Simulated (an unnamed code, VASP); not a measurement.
## Two plane-wave programs on TaC

```
Ta C
1.0
     0.00000    2.25225    2.25225
     2.25225    0.00000    2.25225
     2.25225    2.25225    0.00000
Ta C
1 1
Direct
  0.00000 0.00000 0.00000
  0.50000 0.50000 0.50000
```

Alike in both runs: task single point; functional revPBE; k mesh 10 × 10 × 10; occupations fermi-dirac, width 0.05 eV; no spin polarisation.

|  | VASP | unnamed code |
| --- | --- | --- |
| version | VASP 6.6.1 | unnamed code |
| potentials or method | VASP PAW PBE potentials, release 64 (Ta_pv, C) | unnamed-code PAW |
| plane-wave cutoff (eV) | 600 | 420 |
| valence electrons in the cell | 15 | 17 |

The unnamed code gave:

```
gap on the k mesh at the Fermi level (eV) : none
pressure (GPa)                            : -3.1
```

Problem. What did VASP give for the same quantities?

Solution. gap on the k mesh at the Fermi level (eV): none; pressure (GPa): -2.7.

VASP's potentials were made for PBE, not for revPBE. A gap of «none» marks a metal or a gap that the smearing closes. The functional is the same, so the differences come from potentials, cutoffs and numerics. VASP's potentials hold 15 valence electrons a cell and the unnamed code's 17, so a difference there can come from the potentials and not from the codes.

Spin-orbit coupling is off throughout.

Run times:

- unnamed code: 0.6 s of wall time on 2 threads of an Arm Neoverse V2, started by `dft run input.yaml --threads 2 --pin off --max-ram 5120MiB --backend cpu --events-out ev --progress --plain --runs-dir out`.

Each run was timed once on a host shared with other jobs, which can slow it. A time includes anything else that the run computed. The unnamed code was a development build.
